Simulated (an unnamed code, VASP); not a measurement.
**AlBSb2: VASP beside the unnamed code**

```
B Sb Al
1.0
    -2.96541    2.96541    5.71016
     2.96541   -2.96541    5.71016
     2.96541    2.96541   -5.71016
B Sb Al
2 4 2
Direct
  0.00000 0.00000 0.00000
  0.75000 0.25000 0.50000
  0.37500 0.32290 0.44790
  0.07290 0.62500 0.94790
  0.87500 0.92710 0.55210
  0.67710 0.12500 0.05210
  0.50000 0.50000 0.00000
  0.25000 0.75000 0.50000
```

Alike in both runs: task single point; functional PBE; k mesh 6 × 6 × 6; no spin polarisation.

|  | VASP | unnamed code |
| --- | --- | --- |
| version | VASP 6.6.1 | unnamed code |
| potentials or method | VASP PAW PBE potentials, release 64 (B, Sb, Al) | plane waves, PAW |
| plane-wave cutoff (eV) | 520 | 420 |
| occupations | gaussian, width 0.01 eV | fixed |
| valence electrons in the cell | 32 | 72 |

```tsv
	VASP	unnamed code	unnamed code less VASP
gap on the k mesh at the Fermi level (eV)	0.71	0.71	+0.008
pressure (GPa)	-3.3	-3.5	-0.18
rms of the force components (eV/Å)	0.010	0.009	-0.0015
```

VASP's potentials hold 32 valence electrons a cell and the unnamed code's 72, so a difference there can come from the potentials and not from the codes.

Spin-orbit coupling is off throughout.

Run times:

- unnamed code: 11 s of wall time on 2 threads of an Arm Neoverse V2, started by `dft run input.yaml --threads 2 --pin off --max-ram 3686MiB --backend cpu --events-out ev --progress --plain --runs-dir out`.

Each run was timed once on a host shared with other jobs, which can slow it. A run may also have computed things that aren't shown. The unnamed code was a development build.
